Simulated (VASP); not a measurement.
A run of VASP 6.6.1 is set up as follows.

The input INCAR:

```
SYSTEM = SiGe4
  ALGO = Normal
  DIPOL = 0.5 0.5 0.356
  EDIFF = 1E-7
  ENCUT = 520
  GGA = PE
  IDIPOL = 3
  ISIF = 2
  ISMEAR = 0
  LASPH = .True.
  LCHARG = .False.
  LDIPOL = .True.
  LREAL = .False.
  LWAVE = .False.
  NBANDS = 38
  NELM = 80
  PREC = Accurate
  SIGMA = 0.1
```

The input KPOINTS:

```
k-points
0
Gamma
  7 7 1
  0 0 0
```

The input POSCAR:

```
SiGe4
1.0
    4.0740542171      0.0000000000      0.0000000000
    0.0000000000      4.0740542171      0.0000000000
    0.0000000000      0.0000000000     19.8557569412
Ge Si
4 1
Direct
    0.0000000000      0.5000000000      0.2014529092
    0.0000000000      0.0000000000      0.2739958843
    0.5000000000      0.0000000000      0.3493666172
    0.5000000000      0.5000000000      0.4208228861
    0.5000000000      0.6250000000      0.5356431525
```

Potentials or basis: VASP PAW PBE potentials, release 64 (Ge_d, Si).

Run with:

```console
$ cat potpaw_PBE.64/Ge_d/POTCAR potpaw_PBE.64/Si/POTCAR > POTCAR
$ mpirun -np 1 vasp_std > vasp.out
```

Problem. Estimate the largest force.

Solution. 0.245 eV/Å.

Problem. Estimate the band gap on the k mesh.

Solution. Zero (bands 30 and 31 overlap by 1.07 eV).

Forces on the atoms (eV/Å):
```
Ge   0.000 -0.054 -0.228
Ge   0.000  0.099  0.224
Ge   0.000 -0.014 -0.069
Ge   0.000  0.062  0.072
Si   0.000 -0.093  0.000
```

The PBE single point behind this (5 atoms in its input) took 3.5 min of wall time on one MPI rank of Intel Xeon Platinum 8488C (Sapphire Rapids). The host was shared, so the time is rough.
